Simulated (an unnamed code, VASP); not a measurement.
SiW6: VASP beside the unnamed code

```
W Si
1.0
     4.46825    0.00000    0.00000
    -2.23413    3.86962    0.00000
     0.00000    0.00000   21.72591
W Si
6 1
Direct
  0.66667 0.33333 0.18411
  0.33333 0.66667 0.22609
  0.00000 0.00000 0.26807
  0.66667 0.33333 0.30709
  0.33333 0.66667 0.34670
  0.00000 0.00000 0.38322
  0.00000 0.00000 0.52591
```

Alike in both runs: task single point; functional PBE; dispersion D3(BJ); k mesh 6 × 6 × 1; occupations gaussian, width 0.1 eV; no spin polarisation.

```csv
,VASP,unnamed code
version,VASP 6.6.1,unnamed code
potentials or method,"VASP PAW PBE potentials, release 64 (W_sv, Si)","scalar-relativistic, plane waves, PAW"
plane-wave cutoff (eV),520,420
valence electrons in the cell,88,88
```

The unnamed code gave:

* gap on the k mesh at the Fermi level (eV): none
* rms of the force components (eV/Å): 0.925

Estimate VASP's values.

gap on the k mesh at the Fermi level (eV): none; rms of the force components (eV/Å): 0.937.

Atom by atom the forces differ by 0.022 eV/Å (rms over components). A gap of «none» marks a metal or a gap that the smearing closes. The unnamed code's warnings: vacuum below fermi.

Spin-orbit coupling is off throughout.

Run times:

- unnamed code: 38 s of wall time on 1 thread of an Arm Neoverse N1, started by `dft run input.yaml --threads 1 --pin off --max-ram 3072MiB --backend cpu --events-out ev --progress --plain --runs-dir out`.

Each time is that of a single run on a shared host, so it is rough. A run may also have computed things that aren't shown. The unnamed code was a development build. These times show the scale of the cost.
